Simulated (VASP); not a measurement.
MgBeTe3:

```
Mg Be Te
1.0
     3.58584   -3.57981    0.00000
     3.58584    3.57981    0.00000
    -0.01432    0.00000    5.06495
Mg Be Te
1 1 3
Direct
  0.50143 0.50143 0.48509
  0.00234 0.00234 0.00143
  0.50545 0.00011 0.48219
  0.49372 0.49372 0.98496
  0.00011 0.50545 0.48219
```

The cell was generated, and may not be a known phase.

* Program: VASP 6.6.1
* Task: relaxation of cell and atoms
* Functional: PBE
* Potentials or basis: VASP PAW PBE potentials, release 64 (Mg, Be, Te)
* Cutoff: 600 eV
* k mesh: 4 × 4 × 4
* Occupations: gaussian, width 0.1 eV
* Spin: no spin polarisation

At the start: pressure 9.9 GPa; volume 26.01 Å³/atom.

Q: How do energy, volume and symmetry change on relaxing?

A: Over 90 steps the energy falls by 1133.1 meV/atom and the volume is 34.60 Å³/atom (+33.0 %); space group Cm (No. 8, to 0.1 Å) before and after.

The path:
```
step  energy change (eV)  largest force (eV/Å)  pressure (GPa)  volume (Å³)
   1              0.0000                0.1654            9.90       130.03
   4             -0.7921                0.1654           -0.10       161.87
   7             -0.8686                0.3708           -0.17       162.06
  10             -2.0743                1.8652            0.17       161.12
  13             -2.0415                2.9003            2.94       159.17
  16             -2.0876                2.7800            2.11       159.87
  19             -2.0957                2.7660            2.15       159.99
  22             -2.1175                2.6913            2.31       160.49
  25             -2.3099                2.2233            1.48       162.35
  28             -3.1039                0.8259           -2.88       177.47
  31             -3.7908                0.4731           -1.31       165.57
  34             -3.9591                0.8635            0.36       157.97
  37             -4.3599                0.6921            2.52       152.01
  40             -4.5917                0.4697            0.05       164.32
  43             -4.8510                0.6317           -0.85       167.25
  46             -4.9819                0.4097           -0.17       164.59
  49             -5.1117                0.6414           -0.20       162.65
  52             -5.2871                0.5958           -0.25       161.98
  55             -5.3570                0.6760           -0.18       161.54
  58             -5.4210                0.2571           -0.05       160.27
  61             -5.4822                0.4511            0.93       156.28
  64             -5.5688                0.3243           -0.14       160.65
  67             -5.6072                0.2633            0.22       161.99
  70             -5.6244                0.1688           -0.18       166.24
  73             -5.6366                0.2453            0.48       166.93
  76             -5.6463                0.1557            0.11       168.63
  79             -5.6510                0.1926           -0.02       170.24
  82             -5.6584                0.1395            0.03       172.25
  85             -5.6632                0.0674            0.03       172.84
  88             -5.6652                0.0785           -0.07       173.28
  90             -5.6657                0.0390           -0.01       173.01
```

Final structure:
```yaml
crystal:
  lattice:
    - [3.94254, -4.56556, 0.49892]
    - [3.94254, 4.56556, 0.49892]
    - [0.76347, 0.00000, 4.90238]
  atoms:
    - { symbol: Mg, position: [0.51279, 0.51279, 0.46672] }
    - { symbol: Be, position: [0.02286, 0.02286, 0.18344] }
    - { symbol: Te, position: [0.63812, 0.99821, 0.36860] }
    - { symbol: Te, position: [0.33109, 0.33109, 0.04850] }
    - { symbol: Te, position: [0.99821, 0.63812, 0.36860] }
```

Caveat: the volume moved by over 15 % at a fixed basis, so the end points are rough.

Timing: the PBE cell relaxation behind this (5 atoms in its input) took 27 min on one MPI rank of AMD EPYC 9R45 (Zen 5). Command: `mpirun -np 1 vasp_std > vasp.out`. The host was shared, so the time is rough.
